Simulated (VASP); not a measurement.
Input of a VASP 6.6.1 run:

Contents of INCAR:

```
PREC = Accurate
ENCUT = 400
EDIFF = 1E-6
ISMEAR = 0
SIGMA = 0.05
LREAL = Auto
LASPH = T
NELM = 200
ALGO = Normal
ISIF = 2
LWAVE = F
LCHARG = T
ISPIN = 2
MAGMOM = 0.5 0 0.5 0 0 0 0 0 0.5 0 0 0 0 0 0 0 0 0 0.5 0 0 0 0 0 0 0 0 0 0 0 0 0 0 0 0 0 0 0 0 0 0 0 0 0 0 0 0 0 0 0 0 0 0 0
LORBIT = 11
LMAXMIX = 4
GGA = PE
LELF = T
LVHAR = T
NBANDS = 234
GGA_COMPAT = F
LUSENCCL = F
```

The input KPOINTS:

```
Automatic mesh
0
Gamma
  3 3 1
```

The input POSCAR:

```
PPt18S35
1.0
   10.6296000000      0.0000000000      0.0000000000
   -5.3148000000      9.2055040000      0.0000000000
    0.0000000000      0.0000000000     10.0776000000
Pt P S
18 1 35
Direct
    0.0000824294     -0.0000055602      0.0095486048
    0.0001913253      0.0002090129      0.4941529447
    0.0000813285      0.3334870989      0.0095390395
    0.0001908904      0.3333789103      0.4941576957
   -0.0002329574      0.6665831790      0.0029046249
    0.0001959595      0.6667969898      0.4954344868
    0.3335070308      0.0000623296      0.0052070915
    0.3334369729      0.0001335927      0.4944865122
    0.3335769522      0.3334873620      0.0095444495
    0.3333613499      0.3333788791      0.4941544034
    0.3335060902      0.6668411430      0.0052056572
    0.3334369278      0.6667010308      0.4944842668
    0.6667269103      0.0000626033      0.0052064709
    0.6668690867      0.0001336403      0.4944846197
    0.6669851852      0.3338022139      0.0029036297
    0.6667729921      0.3333739503      0.4954335232
    0.6669847654      0.6665834361      0.0029094278
    0.6667727890      0.6667967381      0.4954299771
    0.1112462202      0.2223225789      0.1279702924
    0.1112482554      0.2223216759      0.6172986067
    0.1111700129      0.5569230665      0.1276275717
    0.1113421404      0.5551684969      0.6178504070
    0.1111721120      0.8876454903      0.1276343916
    0.1113402777      0.8895720094      0.6178474667
    0.4459248466      0.2223983040      0.1276328497
    0.4439989014      0.2222302655      0.6178482144
    0.4459203929      0.5569242272      0.1276323697
    0.4439993623      0.5551684185      0.6178456298
    0.4445796952      0.8889894055      0.1262039042
    0.4445809006      0.8889908094      0.6177755628
    0.7766455424      0.2223995892      0.1276290123
    0.7784013938      0.2222291965      0.6178503525
    0.7779125462      0.5556558723      0.1242025798
    0.7779123528      0.5556570638      0.6186505681
    0.7766442633      0.8876490208      0.1276348575
    0.7784019981      0.8895707817      0.6178452193
    0.2214330305      0.1121373081      0.3709060148
    0.2209637624      0.1126047067      0.8867682557
    0.2214316568      0.4426894830      0.3709114225
    0.2209642452      0.4417545391      0.8867658171
    0.2225037469      0.7779498927      0.3724356666
    0.2227577999      0.7780780161      0.8813075413
    0.5556190952      0.1110650868      0.3724362091
    0.5554914549      0.1108113736      0.8813076241
    0.5562229154      0.4448083389      0.3733407638
    0.5600617852      0.4467333981      0.8766852198
    0.5556194469      0.7779503419      0.3724323459
    0.5554918587      0.7780769880      0.8813098818
    0.8908803032      0.1121380389      0.3709095583
    0.8918133510      0.1126041206      0.8867673703
    0.8887605447      0.4448102079      0.3733447238
    0.8868371547      0.4467318685      0.8766812946
    0.8887608564      0.7773461402      0.3733404242
    0.8868361945      0.7735064763      0.8766868449
```

Potentials or basis: VASP PAW PBE potentials, release 64 (Pt, P, S).

Run with:

```console
$ cat potpaw_PBE.64/Pt/POTCAR potpaw_PBE.64/P/POTCAR potpaw_PBE.64/S/POTCAR > POTCAR
$ mpirun -np 1 vasp_std > vasp.out
```

Problem. What does it give for the pressure?

Solution. 3.7 GPa.

Problem. What does it give for the net moment?

Solution. 0.00 μB per cell.

Stress tensor (GPa, compression positive):
```
4.55 0.00 0.00
0.00 4.55 0.00
0.00 0.00 1.89
```

Caveat: the k points lie up to 0.62 Å⁻¹ apart.

Timing: a run of the PBE single point behind this (54 atoms in its input) needed 8.3 min of wall time on one NVIDIA H100 GPU, with one MPI rank of AMD EPYC 7R13 (Zen 3). The host and GPU were shared with other jobs.
